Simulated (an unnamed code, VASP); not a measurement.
**One calculation of BiTe, two programs**

File POSCAR:

```
BiTe
1.0
    0.0000000000      2.8822024423      4.0754342534
    2.8822024423      0.0000000000      4.0754342534
    2.8822024423      2.8822024423      0.0000000000
Bi Te
1 1
Direct
    0.0000000000      0.0000000000      0.0000000000
    0.5000000000      0.5000000000      0.5000000000
```

The input INCAR.step1:

```
PREC = Accurate
ENCUT = 520
ISMEAR = 0
SIGMA = 0.15
LREAL = F
LASPH = T
NELM = 60
NBANDS = 18
GGA = PE
ALGO = Normal
EDIFF = 1E-4
LWAVE = T
LCHARG = F
```

INCAR.step2

```
PREC = Accurate
ENCUT = 520
EDIFF = 1E-6
ISMEAR = 0
SIGMA = 0.15
LREAL = F
LASPH = T
NELM = 60
ALGO = Normal
ISIF = 2
LWAVE = F
LCHARG = F
METAGGA = R2SCAN
LMIXTAU = T
NBANDS = 18
ISTART = 1
```

The input KPOINTS:

```
Automatic mesh
0
Gamma
  14 14 14
```

Input for the unnamed code:

```yaml
crystal:
  lattice:
    - [0.0, 2.8822024423, 4.0754342534]
    - [2.8822024423, 0.0, 4.0754342534]
    - [2.8822024423, 2.8822024423, 0.0]
  atoms:
    - { symbol: Bi, position: [0.0, 0.0, 0.0] }
    - { symbol: Te, position: [0.5, 0.5, 0.5] }
basis:
  ecutwfc: 500
kpoints:
  mp_grid: { grid: [14, 14, 14] }
hamiltonian:
  xc: r2scan
scf:
  occupations: { method: gaussian, width: 0.15 }
output:
  forces: true
  stress: true
  eigenvalues: true
```

Alike in both runs: task single point; functional r2SCAN; k mesh 14 × 14 × 14; occupations gaussian, width 0.15 eV; no spin polarisation.

|  | VASP | unnamed code |
| --- | --- | --- |
| version | VASP 6.6.1 | unnamed code |
| potentials or method | VASP PAW PBE potentials, release 64 (Bi_d, Te) | scalar-relativistic, plane waves, PAW |
| plane-wave cutoff (eV) | 520 | 500 |
| valence electrons in the cell | 21 | 31 |

```csv
,VASP,unnamed code,unnamed code less VASP
gap on the k mesh at the Fermi level (eV),none,none,-
pressure (GPa),10.6,10.6,0.00
"traceless stress, the component that is largest in VASP (GPa)",-11.99,-11.98,+0.018
```

VASP's potentials were made for PBE, not for r2SCAN. A gap of «none» marks a metal or a gap that the smearing closes. VASP's potentials hold 21 valence electrons a cell and the unnamed code's 31, so a difference there can come from the potentials and not from the codes.

Neither program's run includes spin-orbit coupling.

How long it took:

|  | unnamed code | VASP |
| --- | --- | --- |
| wall time | 44 s | not given |
| run on | 1 thread | 1 core |
| processor | Arm Neoverse V1 | Intel Xeon 6975P-C (Granite Rapids) |
| launch command | `dft run input.yaml --threads 1 --pin off --max-ram 2560MiB --backend cpu --events-out ev --progress --plain --runs-dir out` | `mpirun -np 1 vasp_std > vasp.out` |

Each run was timed once on a shared host, so it is rough. A run may also have computed things that aren't shown. The unnamed code was a development build.
